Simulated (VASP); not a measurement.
Runs of VASP 6.6.1 on TiB2. The structure is that of space group P6/mmm (No. 191), or close to it. The cells are those of the table. 

```csv
task,cell,k mesh,gap on the mesh (eV),pressure (GPa),relaxed volume (Å³/atom)
single point,"a = 2.994, b = 2.994, c = 3.160 Å, angles 90.0, 90.0, 120.0°, 3 atoms",18 × 18 × 14,none,0.6,-
relaxation of cell and atoms,"relaxed from a = 2.995, b = 2.995, c = 3.157 Å, angles 90.0, 90.0, 120.0°, 3 atoms",18 × 18 × 14,none,0.0,8.19
relaxation of cell and atoms,"relaxed from a = 3.029, b = 3.029, c = 3.228 Å, angles 90.0, 90.0, 120.0°, 3 atoms",9 × 9 × 6,none,0.2,8.19
single point,"a = 3.029, b = 3.029, c = 3.228 Å, angles 90.0, 90.0, 120.0°, 3 atoms",6 × 6 × 6,none,(a),-
single point,"a = 2.995, b = 2.995, c = 3.157 Å, angles 90.0, 90.0, 120.0°, 3 atoms",9 × 9 × 6,none,0.5,-
```

Alike in all rows: level LDA; potentials or basis VASP PAW LDA potentials, release 64 (Ti_sv, B); no spin polarisation; cutoff (eV) 500; smearing gaussian 0.1 eV.

Estimate the missing entries.

(a) -10.5.

Caveats: some runs use coarse meshes.

A gap of «none» marks levels without a gap at the run's occupations.

Wall-clock times with 3 atoms in the input: LDA single point (3 runs), 5.5 s to 1.8 min each; LDA cell relaxation (2 runs), 30 s to 3.1 min each. They ran on one MPI rank of Intel Xeon 8481C. Launch command: `mpirun -np 1 vasp_std > vasp.out`. Each time covers all that its run computed. The hosts were shared with other jobs, which can slow a run.
